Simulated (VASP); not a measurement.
# CdSe: single point with HSE06

Crystal: CdSe.

```
Cd Se
1.0
    -0.15344    3.03705    3.03705
     3.03705   -0.15344    3.03705
     3.03705    3.03705   -0.15344
Cd Se
1 1
Cartesian
  -0.0296 -0.0296 -0.0296
  1.5098 1.5098 1.5098
```

This cell differs from its parent crystal: epitaxial 111 strain +4.0%.

| Property | Result |
| --- | --- |
| Program | VASP 6.6.1 |
| Task | single point |
| Functional | HSE06 |
| Potentials or basis | VASP PAW PBE potentials, release 64 (Cd, Se) |
| Cutoff | 520 eV |
| k mesh | 6 × 6 × 6 |
| Occupations | gaussian, width 0.01 eV |
| Spin | no spin polarisation |
| Dipole correction | no |
| Grid for exact exchange (PRECFOCK) | Normal |
| Further INCAR settings | ALGO = Normal; EDIFF = 1e-06; NBANDS = 16 |
| Share of exact exchange | 0.25 |
| Screening parameter | 0.2079 1/Å |

```
Pressure               : -1.7 GPa
Largest force          : 0.011 eV/Å
Band gap on the k mesh : 1.20 eV
```

Forces on the atoms (eV/Å):
```
Cd   0.006  0.006  0.006
Se  -0.006 -0.006 -0.006
```

Stress tensor (GPa, compression positive):
```
-1.75  1.10  1.10
 1.10 -1.75  1.10
 1.10  1.10 -1.75
```

Levels at points of the mesh, in eV from the valence-band top:
| k point | band 7 | band 8 | band 9 | band 10 | band 11 | band 12 |
| --- | --- | --- | --- | --- | --- | --- |
| (0.00, 0.00, 0.00) | -0.23 | -0.23 | 0.00 | 1.20 | 6.57 | 6.57 |
| (0.50, 0.00, 0.00) | -4.44 | -0.89 | -0.65 | 3.25 | 7.37 | 7.42 |
| (0.50, 0.50, 0.00) | -4.14 | -2.06 | -1.65 | 3.73 | 4.69 | 9.60 |
| (0.50, 0.50, 0.50) | -4.24 | -1.02 | -1.02 | 2.71 | 6.90 | 6.90 |

It took 55 min on 2 MPI ranks on Intel(R) Xeon(R) Platinum 8488C (Sapphire Rapids), on a shared host, peak memory 0.31 GiB a rank.

Caveat: the cell differs from its parent crystal (epitaxial 111 strain +4.0%); the structure was generated, so it needn't be the stable form of CdSe; the PAW data sets were made with another functional, which shifts forces and pressure a little.
